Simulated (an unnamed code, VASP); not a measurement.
# Two plane-wave programs on Si2C3

```xyz
5
Lattice="1.6090 0.9290 7.4144 -1.6090 0.9290 7.4144 0.0000 -1.8580 7.4144" Properties=species:S:1:pos:R:3 pbc="T T T"
Si    0.0000    0.0000    8.9151
Si    0.0000    0.0000   13.3281
C     0.0000    0.0000    0.0000
C     0.0000    0.0000    4.7089
C     0.0000    0.0000   17.5343
```

Change from the starting cell: species swapped into the Bi2Se3 type (R-3m, No. 166).

Alike in both runs: task single point; functional PBE; k mesh 6 × 6 × 6; occupations gaussian, width 0.1 eV; no spin polarisation.

```csv
,VASP,unnamed code
version,VASP 6.6.1,unnamed code
potentials or method,"VASP PAW PBE potentials, release 64 (Si, C)","scalar-relativistic, plane waves, PAW"
plane-wave cutoff (eV),520,420
valence electrons in the cell,20,20
```

|  | VASP | unnamed code | unnamed code less VASP |
| --- | --- | --- | --- |
| gap on the k mesh at the Fermi level (eV) | none | none | - |
| rms of the force components (eV/Å) | 1.005 | 1.007 | +0.0022 |

Atom by atom the forces differ by 0.002 eV/Å (rms over components). A gap of «none» marks a metal or a gap that the smearing closes.

The k mesh is coarse, so the values compare programs but aren't converged.

Run times:

|  | VASP | unnamed code |
| --- | --- | --- |
| wall time | not given | 4.2 s |
| run on | 1 core | 1 thread |
| processor | Intel Xeon 8259CL | AMD EPYC (Zen 3) |
| launch command | `mpirun -np 1 vasp_std > vasp.out` | `dft run input.yaml --threads 1 --pin off --max-ram 2560MiB --backend cpu --events-out ev --progress --plain --runs-dir out` |

Each time is that of a single run on a shared host, so it is rough. A time includes anything else that the run computed. The unnamed code was a development build. These times show the scale of the cost.
